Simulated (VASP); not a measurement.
# SiW30 (a cell with a defect) in VASP: further runs

SiW30 (a cell with a defect) is run at these levels: PBE; tasks: single point.

Everything below comes from runs of VASP 6.6.1. Logs are shortened: lines on timing, memory, paths and dates and some standing lists are left out, and cuts for length are marked.

## 1. The cell of the first run

The cell holds a defect, 31 atoms: a = 9.006 Å, b = 9.006 Å, c = 9.006 Å, α = 60.00°, β = 60.00°, γ = 60.00°.

## 2. Single point, PBE

File INCAR:

```
ALGO = Normal
EDIFF = 1E-6
ENCUT = 400
GGA = PE
GGA_COMPAT = False
ISIF = 2
ISMEAR = 1
LASPH = True
LCHARG = False
LREAL = Auto
LWAVE = False
NBANDS = 233
NELM = 120
PREC = Accurate
SIGMA = 0.1
```

File KPOINTS:

```
k-points
0
Gamma
  1 1 1
```

File POSCAR:

```
SiW30
1.0
    0.0000000000      6.3684112200      6.3684112200
    6.3684112200      0.0000000000      6.3684112200
    6.3684112200      6.3684112200      0.0000000000
W Si
30 1
Direct
   -0.0021670240     -0.0040247872      0.0031484305
    0.1243456920      0.1241195759      0.1258581571
    0.2489378348      0.2504616057      0.2489971902
   -0.0017336349      0.0001024588      0.5047642793
    0.1248617548      0.1260061532      0.6254674616
    0.2505479695      0.2502700352      0.7496842360
    0.3788526552      0.3755062946      0.8726211779
   -0.0010219189      0.5052977719     -0.0026479132
    0.1249998583      0.6229204370      0.1256138262
    0.2498991420      0.7489347555      0.2520186660
    0.3735916099      0.8708997909      0.3836280221
    0.0101937513      0.4998417800      0.4928463147
    0.1252521190      0.6242514597      0.6263859010
    0.2492229922      0.7515305364      0.7536610521
    0.3772431486      0.8701737857      0.8779562605
    0.5040417286      0.0010993323     -0.0027002025
    0.6226446225      0.1261053930      0.1257092189
    0.7481771882      0.2498571378      0.2524808692
    0.8712983205      0.3714676892      0.3849102885
    0.4972817223      0.0120972873      0.4936021547
    0.6231874580      0.1276104780      0.6255566518
    0.7523663021      0.2485123754      0.7541818256
    0.8712161964      0.3773211115      0.8774829085
    0.4949504501      0.4979752234      0.0092888160
    0.6260890452      0.6265324839      0.1227495325
    0.7499582447      0.7497216080      0.2537833133
    0.8744293997      0.8728487857      0.3770792929
    0.6244745138      0.6229593792      0.6271056253
    0.7487636767      0.7515891852      0.7450965140
    0.8746760860      0.8767998496      0.8743102177
    0.4671716221      0.4719842824      0.4603328678
```

Potentials or basis: VASP PAW PBE potentials, release 64 (W_sv, Si).

The run is started by

```console
$ cat potpaw_PBE.64/W_sv/POTCAR potpaw_PBE.64/Si/POTCAR > POTCAR
$ mpirun -np 1 vasp_gam > vasp.out
```

OUTCAR:

```text
EDIFF = 1E-6
   ENCUT = 400
   GGA = PE
   ISIF = 2
   ISMEAR = 1
   LASPH = True
   LREAL = Auto
   NELM = 120
   PREC = Accurate

 ion  position               nearest neighbor table
   1  0.998  0.996  0.003-  30 2.73   9 2.74  27 2.75  17 2.76   2 2.78   5 2.78  15 2.79  23 2.80
                            14 3.15  26 3.15  22 3.15  10 3.19  18 3.20   6 3.23
   2  0.124  0.124  0.126-   3 2.75  10 2.76  18 2.77   6 2.77   1 2.78   4 2.79  16 2.79   8 2.80
                            27 3.19  23 3.19  15 3.20   7 3.22  19 3.23  11 3.23
   3  0.249  0.250  0.249-   9 2.74  17 2.75   2 2.75   7 2.77   5 2.77  19 2.78  11 2.79  20 3.14
                            12 3.14  24 3.14   4 3.19  16 3.19   8 3.19
   4  0.998  0.000  0.505-  30 2.72  19 2.73   5 2.74  21 2.76  11 2.76  13 2.76  27 2.79   2 2.79
                            22 3.17  29 3.17  14 3.18   3 3.19  18 3.20  10 3.21
   5  0.125  0.126  0.625-  22 2.74  20 2.74   4 2.74  12 2.75   6 2.75  14 2.75   3 2.77   1 2.78
                            19 3.15  11 3.17  30 3.18  23 3.21  15 3.22
   6  0.251  0.250  0.750-  21 2.74  13 2.75   5 2.75   2 2.77   7 2.77  23 2.79  15 2.80  31 2.86
                            20 3.15  12 3.17  16 3.19   8 3.20   1 3.23
   7  0.379  0.376  0.873-  22 2.75  16 2.75  24 2.76  14 2.77   3 2.77   6 2.77   8 2.79  31 3.11
                            28 3.14  21 3.15  17 3.16  13 3.18   9 3.19   2 3.22
   8  0.999  0.505  0.997-  13 2.73  30 2.73   9 2.74  25 2.74  23 2.76   7 2.79   2 2.80  19 2.85
                            14 3.16  26 3.19   3 3.19  29 3.20   6 3.20  18 3.22
   9  0.125  0.623  0.126-  12 2.70  24 2.72   8 2.74  14 2.74   3 2.74   1 2.74  26 2.76  10 2.77
[... 31 lines left out ...]
  25  0.626  0.627  0.123-  31 2.58   8 2.74  24 2.75  16 2.75  10 2.77  18 2.77  29 2.78  26 2.78
                            15 3.14  23 3.15  30 3.18  11 3.22  19 3.23
  26  0.750  0.750  0.254-  27 2.73  28 2.75   9 2.76  11 2.77  17 2.77  25 2.78  19 2.78  30 2.79
                             1 3.15  12 3.18   8 3.19  20 3.20  16 3.20
  27  0.874  0.873  0.377-  29 2.71  26 2.73  12 2.74   1 2.75  10 2.76  18 2.77  20 2.78   4 2.79
                            28 3.18  13 3.19   2 3.19   9 3.19  17 3.20  21 3.20
  28  0.624  0.623  0.627-  29 2.73  26 2.75  22 2.75  14 2.76  24 2.81  12 2.84  20 2.86   7 3.14
                            19 3.14  11 3.15  23 3.17  15 3.17  27 3.18
  29  0.749  0.752  0.745-  27 2.71  28 2.73  15 2.73  23 2.75  21 2.77  13 2.77  25 2.78  30 2.80
                             4 3.17  16 3.20   8 3.20  20 3.20  12 3.21  24 3.23
  30  0.875  0.877  0.874-   4 2.72  16 2.73   1 2.73   8 2.73  22 2.73  14 2.75  26 2.79  29 2.80
                            25 3.18   5 3.18  21 3.19  13 3.19  17 3.19   9 3.19
  31  0.467  0.472  0.460-  25 2.58  13 2.61  21 2.63  10 2.77  18 2.80   6 2.86  11 3.03  19 3.06
                             7 3.11

  LATTYP: Found a face centered cubic cell.
 ALAT       =    12.7368224400

  Lattice vectors:

 A1 = (   0.0000000000,   6.3684112200,   6.3684112200)
 A2 = (   6.3684112200,   0.0000000000,   6.3684112200)
 A3 = (   6.3684112200,   6.3684112200,   0.0000000000)

Analysis of symmetry for initial positions (statically):
=====================================================================
[... 178 lines left out ...]
     AMIX_MAG =   1.60;   BMIX_MAG =  1.00
  volume/ion in A,a.u.               =      16.66       112.45
  Fermi-wavevector in a.u.,A,eV,Ry     =   1.532812  2.896596 31.967079  2.349514
  Thomas-Fermi vector in A             =   2.639966
   LORBIT       =      0    0 simple, 1 ext, 2 COOP (PROOUT), +10 PAW based schemes
   GGA     = PE    functional components
   LHFCALC =     F    Hartree Fock is set to
   AEXX    =    0.0000 exact exchange contribution
   IVDW    =     0    specifies the selected vdW correction
   LEPSILON=     F    determine dielectric tensor
   LRPA    =     F    only Hartree local field effects (RPA)
 non-spin polarized calculation
 Methfessel and Paxton  Order N= 1 SIGMA  =   0.10
  energy-cutoff  :      400.00
  volume of cell :      516.56
 maximum number of plane-waves:      4689
 NGX is ok and might be reduce to    60
   NGX = 29   NGY = 29   NGZ = 29

 number of electron     424.0000048 magnetization

 Free energy of the ion-electron system (eV)
  ---------------------------------------------------
  ext. energy  EPLUGINS =         0.00000000
  ---------------------------------------------------
  free energy    TOTEN  =      -396.66065211 eV

  energy without entropy =     -396.63844597  energy(sigma->0) =     -396.65325006

 E-fermi :  10.7892     XC(G=0): -13.2095

 val. band max:       10.7644544804   @ k =   0.0000   0.0000   0.0000
 cond. band min:      10.8145085735   @ k =   0.0000   0.0000   0.0000
 fundamental gap:      0.0500540931
 Fermi energy:        10.7891916707

 k-point     1 :       0.0000    0.0000    0.0000
  band No.  band energies     occupation
      1     -63.5516      2.00000
      2     -63.5172      2.00000
      3     -63.4442      2.00000
      4     -63.4066      2.00000
      5     -63.3932      2.00000
      6     -63.3924      2.00000
[... 216 lines left out ...]
    223      12.2274     -0.00000
    224      12.3596     -0.00000
 [bands above 224 left out]

------------------------ aborting loop because EDIFF is reached ----------------------------------------

  FORCE on cell =-STRESS in cart. coord.  units (eV):
  Direction    XX          YY          ZZ          XY          YZ          ZX
  --------------------------------------------------------------------------------------
  -------------------------------------------------------------------------------------
  Total      -42.0809946    -42.4363193    -39.0536846      4.0499137      1.2667629      0.5134171
  in kB     -130.5188642   -131.6209432   -121.1293272     12.5612558      3.9290055      1.5924199
  external PRESSURE =    -127.7563782 kB  Pullay stress =       0.0000000 kB

 VOLUME and BASIS-vectors are now :
 -----------------------------------------------------------------------------
  energy-cutoff  :      400.00
  volume of cell :      516.56
      direct lattice vectors                 reciprocal lattice vectors
     0.000000000  6.368411220  6.368411220    -0.078512518  0.078512518  0.078512518
     6.368411220  0.000000000  6.368411220     0.078512518 -0.078512518  0.078512518
     6.368411220  6.368411220  0.000000000     0.078512518  0.078512518 -0.078512518

 POSITION                                       TOTAL-FORCE (eV/Angst)
 -----------------------------------------------------------------------------------
      6.36283      6.37466     12.69739         0.005888      0.003311      0.009492
      1.59196      1.59340      1.58233        -0.000124     -0.000594      0.011709
      3.18076      3.17106      3.18038         0.010920      0.011359      0.003949
      3.21520      9.57192      6.35802        -0.002171     -0.001201      0.001868
      4.78569      4.77841      1.59763        -0.009589     -0.003053     -0.008431
      6.36812      6.36989      3.18942        -0.004086     -0.004212      0.007010
[... 23 lines left out ...]
     11.15179     11.13826     11.15412        -0.003803      0.002818     -0.013750
      5.93738      5.90673      5.98093         0.004968      0.005231      0.003997
 -----------------------------------------------------------------------------------
    total drift:                               -0.024651     -0.007869      0.011037

  FREE ENERGIE OF THE ION-ELECTRON SYSTEM (eV)
  ---------------------------------------------------
  free  energy   TOTEN  =      -396.6606521057 eV

  energy  without entropy=     -396.6384459668  energy(sigma->0) =     -396.65325006
```

OSZICAR:

```text
N       E                     dE             d eps       ncg     rms          rms(c)
DAV:   1     0.731707604432E+04    0.73171E+04   -0.23786E+05   522   0.188E+03
DAV:   2     0.380400941724E+03   -0.69367E+04   -0.68524E+04   466   0.689E+02
DAV:   3    -0.346882965281E+03   -0.72728E+03   -0.68457E+03   563   0.183E+02
DAV:   4    -0.410630965398E+03   -0.63748E+02   -0.60719E+02   540   0.412E+01
DAV:   5    -0.413688065895E+03   -0.30571E+01   -0.29910E+01   540   0.827E+00    0.109E+02
DAV:   6    -0.399797128158E+03    0.13891E+02   -0.25753E+01   500   0.156E+01    0.428E+01
DAV:   7    -0.396882719879E+03    0.29144E+01   -0.12415E+01   516   0.120E+01    0.387E+00
DAV:   8    -0.396713874043E+03    0.16885E+00   -0.15145E+00   564   0.509E+00    0.239E+00
DAV:   9    -0.396670633477E+03    0.43241E-01   -0.29497E-01   564   0.211E+00    0.100E+00
DAV:  10    -0.396662273898E+03    0.83596E-02   -0.10685E-01   572   0.139E+00    0.569E-01
DAV:  11    -0.396660709551E+03    0.15643E-02   -0.25664E-02   580   0.628E-01    0.325E-01
DAV:  12    -0.396660752251E+03   -0.42699E-04   -0.57651E-03   580   0.327E-01    0.158E-01
DAV:  13    -0.396660686184E+03    0.66067E-04   -0.17043E-03   580   0.190E-01    0.500E-02
DAV:  14    -0.396660672207E+03    0.13977E-04   -0.28022E-04   580   0.684E-02    0.268E-02
DAV:  15    -0.396660662191E+03    0.10016E-04   -0.47581E-05   572   0.298E-02    0.151E-02
DAV:  16    -0.396660654743E+03    0.74482E-05   -0.10852E-05   540   0.136E-02    0.527E-03
DAV:  17    -0.396660652540E+03    0.22035E-05   -0.23527E-06   316   0.762E-03    0.236E-03
DAV:  18    -0.396660652106E+03    0.43407E-06   -0.61059E-07   284   0.296E-03
   1 F= -.39666065E+03 E0= -.39665325E+03  d E =-.222061E-01
```

stdout:

```text
POSCAR found type information on POSCAR W Si
 POSCAR found :  2 types and      31 ions
 scaLAPACK will be used
 LDA part: xc-table for (Slater+PW92), standard interpolation
 POSCAR, INCAR and KPOINTS ok, starting setup
 FFT: planning ... GRIDC
 FFT: planning ... GRID_SOFT
 FFT: planning ... GRID
 WAVECAR not read
 entering main loop
```

It took 9.1 min on 1 thread of Intel Xeon 8259CL, shared host; peak memory 0.49 GiB.

What came out:

```yaml
Free_energy: -396.6607 eV
Pressure: -12.8 GPa
Largest_force: 0.018 eV/Å
```

Forces in eV/Å, atoms in the order of the input:
```
W    0.006  0.003  0.009
W    0.000 -0.001  0.012
W    0.011  0.011  0.004
W   -0.002 -0.001  0.002
W   -0.010 -0.003 -0.008
W   -0.004 -0.004  0.007
W   -0.004 -0.011  0.010
W    0.002  0.011 -0.006
W    0.005 -0.007  0.003
W   -0.004  0.013 -0.006
W   -0.014  0.002 -0.007
W   -0.001  0.012  0.005
W   -0.007 -0.004  0.006
W    0.001  0.003 -0.001
W    0.004 -0.010  0.000
W    0.006  0.002 -0.001
W   -0.007 -0.002 -0.002
W    0.012 -0.007 -0.008
W    0.000 -0.015 -0.002
W    0.007 -0.001  0.000
W    0.005 -0.003  0.005
W    0.006  0.000  0.005
W   -0.011  0.004 -0.007
W    0.004  0.009 -0.004
W    0.006  0.006 -0.013
W   -0.001  0.001 -0.001
W    0.001 -0.009  0.015
W   -0.012 -0.011 -0.004
W    0.002  0.004 -0.005
W   -0.004  0.003 -0.014
Si   0.005  0.005  0.004
```

Stress tensor (GPa, compression positive):
```
-13.05   1.26   0.16
  1.26 -13.16   0.39
  0.16   0.39 -12.11
```

Levels at points of the mesh, in eV from the Fermi level:
```tsv
k point	band 210	band 211	band 212	band 213	band 214	band 215
(0.00, 0.00, 0.00)	-0.52	-0.12	-0.02	0.03	0.11	0.30
```

Caveat: the k points lie up to 0.85 Å⁻¹ apart; spin-orbit coupling is left out, which moves the levels of the heavy elements.

(Part 1 of 2 ends here.)
